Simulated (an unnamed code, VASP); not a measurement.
Two plane-wave programs on In2Se3

```xyz
5
Lattice="5.2475 0.0000 0.0000 0.0000 5.2475 0.0000 0.0000 0.0000 5.2475" Properties=species:S:1:pos:R:3 pbc="T T T"
In    2.6238    2.6238    2.6238
In    0.0000    0.0000    0.0000
Se    0.0000    2.6238    2.6238
Se    2.6238    0.0000    2.6238
Se    2.6238    2.6238    0.0000
```

Alike in both runs: task single point; functional PBE; k mesh 4 × 4 × 4; occupations gaussian, width 0.1 eV; no spin polarisation.

```csv
,VASP,unnamed code
version,VASP 6.6.1,unnamed code
potentials or method,"VASP PAW PBE potentials, release 64 (In_d, Se), cutoff 520 eV","scalar-relativistic, plane waves, PAW"
valence electrons in the cell,44,74
```

|  | VASP | unnamed code | unnamed code less VASP |
| --- | --- | --- | --- |
| gap on the k mesh at the Fermi level (eV) | none | none | - |
| pressure (GPa) | 2.6 | 2.6 | -0.01 |

A gap of «none» marks a metal or a gap that the smearing closes. VASP's potentials hold 44 valence electrons a cell and the unnamed code's 74, so a difference there can come from the potentials and not from the codes.

Cost of the runs:

- unnamed code: 3.5 s of wall time on 1 thread of an Intel Xeon Platinum 8223CL (Skylake/Cascade Lake), started by `dft run input.yaml --threads 1 --pin off --max-ram 2560MiB --backend cpu --events-out ev --progress --plain --runs-dir out`.

Each time is that of a single run on a shared host, so it is rough. A run may also have computed things that aren't shown. The unnamed code was a development build.
